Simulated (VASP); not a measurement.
# Fe3Ge (Pm-3m) in VASP: single point with r2SCAN

Aim: the single point of Fe3Ge with r2SCAN.

All numbers are computed with VASP 6.6.1; they aren't measurements. Logs are shortened: lines on timing, memory, paths and dates and some standing lists are left out, and cuts for length are marked.

### Step 1. The cell of the first run

Symmetry: Pm-3m, No. 221, cubic system. The conventional cell has a = 3.661 Å, b = 3.661 Å, c = 3.661 Å, α = 90.00°, β = 90.00°, γ = 90.00°. Within 3.4 Å of Fe (site symmetry 4/mmm) lie 8 Fe at 2.59 Å and 4 Ge at 2.59 Å. Ge (site symmetry m-3m) has 12 Fe at 2.59 Å within 3.4 Å.

### Step 2. Single point, r2SCAN

Input file POSCAR:

```
Fe3Ge
1.0
    3.6605005200      0.0000000000      0.0000000000
    0.0000000000      3.6605005200      0.0000000000
    0.0000000000      0.0000000000      3.6605005200
Fe Ge
3 1
Direct
    0.0000000000      0.5000000000      0.5000000000
    0.5000000000      0.5000000000      0.0000000000
    0.5000000000      0.0000000000      0.5000000000
    0.0000000000      0.0000000000      0.0000000000
```

Input file INCAR.step1:

```
SYSTEM = Fe3Ge
PREC = Accurate ; ENCUT = 520
ISMEAR = 0 ; SIGMA = 0.1
LREAL = .False. ; LASPH = .True.
NELM = 100 ; NBANDS = 27
GGA = PE ; ALGO = Normal
EDIFF = 1E-4 ; LWAVE = .True.
LCHARG = .False.
```

Input file INCAR.step2:

```
SYSTEM = Fe3Ge
PREC = Accurate ; ENCUT = 520
EDIFF = 1E-7 ; ISMEAR = 0
SIGMA = 0.1 ; LREAL = .False.
LASPH = .True. ; NELM = 100
ALGO = Normal ; ISIF = 2
LWAVE = .False. ; LCHARG = .False.
METAGGA = R2SCAN ; LMIXTAU = .True.
NBANDS = 27 ; ISTART = 1
```

Input file KPOINTS:

```
regular mesh
0
Gamma
  12 12 12
  0 0 0
```

Potentials or basis: VASP PAW PBE potentials, release 64 (Fe, Ge_d).

Run with:

```bash
$ cat potpaw_PBE.64/Fe/POTCAR potpaw_PBE.64/Ge_d/POTCAR > POTCAR
$ cp INCAR.step1 INCAR
$ mpirun -np 1 vasp_std > vasp.out
$ cp INCAR.step2 INCAR
$ mpirun -np 1 vasp_std > vasp.out
```

OUTCAR:

```text
SYSTEM = Fe3Ge
   PREC = Accurate
   ENCUT = 520
   EDIFF = 1E-7
   ISMEAR = 0
   LREAL = .False.
   LASPH = .True.
   NELM = 100
   ISIF = 2
   METAGGA = R2SCAN
   ISTART = 1

 ion  position               nearest neighbor table
   1  0.000  0.500  0.500-   2 2.59   3 2.59   4 2.59   2 2.59   4 2.59   3 2.59   4 2.59   4 2.59
                             2 2.59   3 2.59   2 2.59   3 2.59
   2  0.500  0.500  0.000-   1 2.59   3 2.59   4 2.59   1 2.59   3 2.59   3 2.59   4 2.59   3 2.59
                             1 2.59   4 2.59   1 2.59   4 2.59
   3  0.500  0.000  0.500-   1 2.59   2 2.59   4 2.59   2 2.59   4 2.59   1 2.59   2 2.59   2 2.59
                             1 2.59   4 2.59   4 2.59   1 2.59
   4  0.000  0.000  0.000-   1 2.59   2 2.59   3 2.59   1 2.59   3 2.59   1 2.59   2 2.59   1 2.59
                             2 2.59   3 2.59   3 2.59   2 2.59

  LATTYP: Found a simple cubic cell.
 ALAT       =     3.6605005200

  Lattice vectors:

 A1 = (   3.6605005200,   0.0000000000,   0.0000000000)
 A2 = (   0.0000000000,   3.6605005200,   0.0000000000)
 A3 = (   0.0000000000,   0.0000000000,   3.6605005200)

Analysis of symmetry for initial positions (statically):
=====================================================================
 Subroutine PRICEL returns:
 Original cell was already a primitive cell.

 Routine SETGRP: Setting up the symmetry group for a
 simple cubic supercell.

 Subroutine GETGRP returns: Found 48 space group operations
 (whereof 48 operations were pure point group operations)
 out of a pool of 48 trial point group operations.

The static configuration has the point symmetry O_h .

Analysis of symmetry for dynamics (positions and initial velocities):
=====================================================================
 Subroutine PRICEL returns:
 Original cell was already a primitive cell.

 Routine SETGRP: Setting up the symmetry group for a
 simple cubic supercell.

 Subroutine GETGRP returns: Found 48 space group operations
 (whereof 48 operations were pure point group operations)
 out of a pool of 48 trial point group operations.

The dynamic configuration has the point symmetry O_h .

 Subroutine INISYM returns: Found 48 space group operations
 (whereof 48 operations are pure point group operations),
 and found     1 'primitive' translations

----------------------------------------------------------------------------------------

                                     Primitive cell

  volume of cell :      49.0480

  direct lattice vectors                    reciprocal lattice vectors
     3.660500520  0.000000000  0.000000000     0.273186684  0.000000000  0.000000000
     0.000000000  3.660500520  0.000000000     0.000000000  0.273186684  0.000000000
     0.000000000  0.000000000  3.660500520     0.000000000  0.000000000  0.273186684

  length of vectors
     3.660500520  3.660500520  3.660500520     0.273186684  0.273186684  0.273186684

  position of ions in fractional coordinates (direct lattice)
     0.000000000  0.500000000  0.500000000
     0.500000000  0.500000000  0.000000000
     0.500000000  0.000000000  0.500000000
     0.000000000  0.000000000  0.000000000

  ion indices of the primitive-cell ions
   primitive index   ion index
                 1           1
                 2           2
                 3           3
                 4           4

----------------------------------------------------------------------------------------

 KPOINTS: regular mesh

Automatic generation of k-mesh.
 Grid dimensions read from file:
 generate k-points for:   12   12   12

 Generating k-lattice:

  Cartesian coordinates                     Fractional coordinates (reciprocal lattice)
     0.022765557  0.000000000  0.000000000     0.083333333  0.000000000  0.000000000
     0.000000000  0.022765557  0.000000000     0.000000000  0.083333333  0.000000000
     0.000000000  0.000000000  0.022765557     0.000000000  0.000000000  0.083333333

  Length of vectors
     0.022765557  0.022765557  0.022765557

  Shift w.r.t. Gamma in fractional coordinates (k-lattice)
     0.000000000  0.000000000  0.000000000

 Subroutine IBZKPT returns following result:
 ===========================================

 Found     84 irreducible k-points:

 Following reciprocal coordinates:
            Coordinates               Weight
  0.000000  0.000000  0.000000      1.000000
  0.083333  0.000000  0.000000      6.000000
  0.166667  0.000000  0.000000      6.000000
  0.250000  0.000000  0.000000      6.000000
  0.333333  0.000000  0.000000      6.000000
  0.416667  0.000000  0.000000      6.000000
[... 16 lines left out ...]
  0.333333  0.333333  0.000000     12.000000
  0.416667  0.333333  0.000000     24.000000
 [... further k-points ...]
   k-points           NKPTS =     84   k-points in BZ     NKDIM =     84   number of bands    NBANDS=     27
   number of dos      NEDOS =    301   number of ions     NIONS =      4
   total plane-waves  NPLWV =  21952
   dimension x,y,z NGX =    28 NGY =   28 NGZ =   28
   dimension x,y,z NGXF=    56 NGYF=   56 NGZF=   56
   ions per type =               3   1
   NGX,Y,Z   is equivalent  to a cutoff of  12.72, 12.72, 12.72 a.u.
   NGXF,Y,Z  is equivalent  to a cutoff of  25.43, 25.43, 25.43 a.u.
 SYSTEM =  Fe3Ge
   PREC   = accura    normal or accurate (medium, high low for compatibility)
   ISTART =      1    job   : 0-new  1-cont  2-samecut
   ICHARG =      0    charge: 1-file 2-atom 10-const
   ISPIN  =      1    spin polarized calculation?
   LNONCOLLINEAR =      F non collinear calculations
   LSORBIT =      F    spin-orbit coupling
   LASPH  =      T    aspherical Exc in radial PAW
   ENCUT  =  520.0 eV  38.22 Ry    6.18 a.u.   6.81  6.81  6.81*2*pi/ulx,y,z
   NELM   =    100;   NELMIN=  2; NELMDL=  0     # of ELM steps
   EDIFF  = 0.1E-06   stopping-criterion for ELM
   LREAL  =      F    real-space projection
   EDIFFG = 0.1E-05   stopping-criterion for IOM
   NSW    =      0    number of steps for IOM
   IBRION =     -1    ionic relax: 0-MD 1-quasi-New 2-CG
   NFREE  =      0    steps in history (QN), initial steepest desc. (CG)
   ISIF   =      2    stress and relaxation
   ISYM   =      2    0-nonsym 1-usesym 2-fastsym
   POTIM  = 0.5000    time-step for ionic-motion
   TEBEG  =    0.0;   TEEND  =   0.0 temperature during run
   PSTRESS=    0.0 pullay stress
   NELECT =      38.0000    total number of electrons
   NUPDOWN=      -1.0000    fix difference up-down
   EMIN   =  10.00;   EMAX   =-10.00  energy-range for DOS
   EFERMI =   0.00;   METHOD = LEGACY
   ISMEAR =     0;   SIGMA  =   0.10  broadening in eV -4-tet -1-fermi 0-gaus
   EFERMI_NEDOS =   21; number of points for ismear=-14 and -15
   IALGO  =     38    algorithm
   IMIX   =      4    mixing-type and parameters
     AMIX     =   0.40;   BMIX     =  1.00
     AMIX_MAG =   1.60;   BMIX_MAG =  1.00
  volume/ion in A,a.u.               =      12.26        82.75
  Fermi-wavevector in a.u.,A,eV,Ry     =   1.503588  2.841370 30.759742  2.260777
  Thomas-Fermi vector in A             =   2.614679
   LORBIT       =      0    0 simple, 1 ext, 2 COOP (PROOUT), +10 PAW based schemes
   METAGGA = R2SCAN    functional components
   LHFCALC =     F    Hartree Fock is set to
   AEXX    =    0.0000 exact exchange contribution
   IVDW    =     0    specifies the selected vdW correction
   LEPSILON=     F    determine dielectric tensor
   LRPA    =     F    only Hartree local field effects (RPA)
 non-spin polarized calculation
 Gauss-broadening in eV      SIGMA  =   0.10
  energy-cutoff  :      520.00
  volume of cell :       49.05
 maximum number of plane-waves:      1357
 NGX is ok and might be reduce to    28
   NGX = 13   NGY = 13   NGZ = 13

 number of electron      38.0000022 magnetization

 Free energy of the ion-electron system (eV)
  ---------------------------------------------------
  ext. energy  EPLUGINS =         0.00000000
  ---------------------------------------------------
  free energy    TOTEN  =       -53.92331337 eV

  energy without entropy =      -53.85901791  energy(sigma->0) =      -53.89116564

 E-fermi :   6.6005     XC(G=0): -14.1558

 val. band max:        6.5939181085   @ k =   0.4167   0.3333   0.2500
 cond. band min:       6.6030522314   @ k =   0.4167   0.2500   0.1667
 fundamental gap:      0.0091341229
 Fermi energy:         6.6005480914

 k-point     1 :       0.0000    0.0000    0.0000
  band No.  band energies     occupation
      1     -18.5365      2.00000
      2     -18.5365      2.00000
      3     -18.5297      2.00000
      4     -18.5297      2.00000
      5     -18.5297      2.00000
      6      -5.5255      2.00000
[... 19 lines left out ...]
     26      14.4962      0.00000
     27      14.4962      0.00000

 k-point     2 :       0.0833    0.0000    0.0000
  band No.  band energies     occupation
      1     -18.5363      2.00000
      2     -18.5352      2.00000
      3     -18.5296      2.00000
      4     -18.5296      2.00000
      5     -18.5296      2.00000
      6      -5.4502      2.00000
[... 19 lines left out ...]
     26      14.4757      0.00000
     27      14.6837      0.00000

 k-point     3 :       0.1667    0.0000    0.0000
  band No.  band energies     occupation
      1     -18.5356      2.00000
      2     -18.5315      2.00000
      3     -18.5295      2.00000
      4     -18.5294      2.00000
      5     -18.5294      2.00000
      6      -5.2287      2.00000
[... 19 lines left out ...]
     26      14.4156      0.00000
     27      15.1676      0.00000

 k-point     4 :       0.2500    0.0000    0.0000
  band No.  band energies     occupation
      1     -18.5346      2.00000
      2     -18.5292      2.00000
      3     -18.5292      2.00000
      4     -18.5292      2.00000
      5     -18.5265      2.00000
      6      -4.8776      2.00000
[... 19 lines left out ...]
     26      14.3231      0.00000
     27      15.2383      0.00000
[... 516 lines left out ...]
      4     -18.5274      2.00000
      5     -18.5121      2.00000
      6      -3.3342      2.00000
[... 19 lines left out ...]
     26      12.8421      0.00000
     27      14.1510      0.00000

 k-point    23 :       0.3333    0.3333    0.0000
  band No.  band energies     occupation
      1     -18.5341      2.00000
      2     -18.5287      2.00000
      3     -18.5285      2.00000
      4     -18.5265      2.00000
      5     -18.5130      2.00000
      6      -3.5167      2.00000
[... 19 lines left out ...]
     26      12.9717      0.00000
     27      15.7969      0.00000

 k-point    24 :       0.4167    0.3333    0.0000
  band No.  band energies     occupation
      1     -18.5352      2.00000
      2     -18.5286      2.00000
      3     -18.5284      2.00000
      4     -18.5258      2.00000
      5     -18.5101      2.00000
      6      -3.1797      2.00000
[... 19 lines left out ...]
     26      13.0126      0.00000
     27      15.2185      0.00000

 [... further k-points ...]
[... 5 lines left out ...]
  --------------------------------------------------------------------------------------
  -------------------------------------------------------------------------------------
  Total       -7.1162481     -7.1162481     -7.1162481      0.0000000      0.0000000      0.0000000
  in kB     -232.4557229   -232.4557229   -232.4557229      0.0000000      0.0000000      0.0000000
  external PRESSURE =    -232.4557229 kB  Pullay stress =       0.0000000 kB

 VOLUME and BASIS-vectors are now :
 -----------------------------------------------------------------------------
  energy-cutoff  :      520.00
  volume of cell :       49.05
      direct lattice vectors                 reciprocal lattice vectors
     3.660500520  0.000000000  0.000000000     0.273186684  0.000000000  0.000000000
     0.000000000  3.660500520  0.000000000     0.000000000  0.273186684  0.000000000
     0.000000000  0.000000000  3.660500520     0.000000000  0.000000000  0.273186684

 POSITION                                       TOTAL-FORCE (eV/Angst)
 -----------------------------------------------------------------------------------
      0.00000      1.83025      1.83025         0.000000      0.000000      0.000000
      1.83025      1.83025      0.00000         0.000000      0.000000      0.000000
      1.83025      0.00000      1.83025         0.000000      0.000000      0.000000
      0.00000      0.00000      0.00000         0.000000      0.000000      0.000000
 -----------------------------------------------------------------------------------
    total drift:                                0.000000      0.000000      0.000000

  FREE ENERGIE OF THE ION-ELECTRON SYSTEM (eV)
  ---------------------------------------------------
  free  energy   TOTEN  =       -53.9233133723 eV

  energy  without entropy=      -53.8590179102  energy(sigma->0) =      -53.89116564
```

Run time: 4.6 min. Hardware: 1 thread of Intel Xeon Platinum 8259CL at 2.50GHz (Skylake/Cascade Lake), shared host; peak memory 0.24 GiB.

Results:

| Quantity | Value |
| --- | --- |
| Free energy | -53.9233 eV |
| Pressure | -23.2 GPa |
| Band gap on the k mesh | zero (bands 19 and 20 overlap by 0.50 eV) |

Caveat: the cell stands under tension; the PAW data sets were made with another functional, which shifts forces and pressure a little; the run has no spin polarisation. Spin polarisation is off, so any magnetic state and its effect on volume and gap are missing.
